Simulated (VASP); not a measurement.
Wanted: the native input for a VASP 6.6.1 run.

| Property | Result |
| --- | --- |
| Task | relaxation of cell and atoms |
| Functional | PBE |
| Potentials or basis | VASP PAW PBE potentials, release 64 (Si, Bi_d, Te) |
| Cutoff | 500 eV |
| k mesh | 3 × 3 × 3 |
| Occupations | gaussian, width 0.2 eV |
| Spin | no spin polarisation |
| Dipole correction | no |
| Further INCAR settings | ALGO = Normal; EDIFF = 1e-07; IBRION = 2; EDIFFG = -0.08; NSW = 36; ISIF = 3 |

The structure of Si2BiTe5 lies in POSCAR:

```
Si2BiTe5
1.0
   -3.7336908000      3.7336908000      4.9847410400
    3.7336908000     -3.7336908000      4.9847410400
    3.7336908000      3.7336908000     -4.9847410400
Si Bi Te
2 1 5
Direct
    0.5000000000      0.0000000000      0.5000000000
    0.0000000000      0.5000000000      0.5000000000
    0.0000000000      0.0000000000      0.0000000000
    0.5000000000      0.5000000000      0.5000000000
    0.0000000000      0.0000000000      0.5000000000
    0.5000000000      0.0000000000      0.0000000000
    0.0000000000      0.5000000000      0.0000000000
    0.5000000000      0.5000000000      0.0000000000
```

The cell was generated, and may not be a known phase.

One way to write it, as run:

INCAR

```
SYSTEM = Si2BiTe5
  PREC = Accurate
  ENCUT = 500
  EDIFF = 1E-7
  ISMEAR = 0
  SIGMA = 0.2
  LREAL = .False.
  LASPH = .True.
  NELM = 120
  ALGO = Normal
  ISIF = 3
  LWAVE = .False.
  LCHARG = .False.
  GGA = PE
  IBRION = 2
  NSW = 36
  EDIFFG = -0.08
  GGA_COMPAT = .False.
  NELMIN = 4
```

KPOINTS

```
Automatic mesh
0
Gamma
  3 3 3
  0 0 0
```

Potentials or basis: VASP PAW PBE potentials, release 64 (Si, Bi_d, Te).

Launch:

```console
$ cat potpaw_PBE.64/Si/POTCAR potpaw_PBE.64/Bi_d/POTCAR potpaw_PBE.64/Te/POTCAR > POTCAR
$ mpirun -np 1 vasp_std > vasp.out
```

Results of the run:

```json
{
  "Relaxed volume": "26.22 Å³/atom",
  "Relaxed cell": "a = 6.483 Å, b = 6.483 Å, c = 6.483 Å, α = 108.98°, β = 108.98°, γ = 110.45°",
  "Space group after relaxing (to 0.1 Å)": "I4/mmm (No. 139)",
  "Energy gained by relaxing": "413.9 meV/atom",
  "Ionic steps": "9",
  "Pressure after relaxing": "-0.2 GPa",
  "Band gap on the k mesh": "zero (an odd number of electrons rules out a gap without spin polarisation)"
}
```

Caveat: the volume moved by over 15 % at a fixed basis, so the end points are rough; spin-orbit coupling is left out, which moves the levels of the heavy elements; an odd number of electrons without spin polarisation forces a metal; a magnetic or distorted state may lie lower.

Run time: 13 min on 1 thread of Intel Xeon 8259CL, on a shared host, peak memory 0.46 GiB.
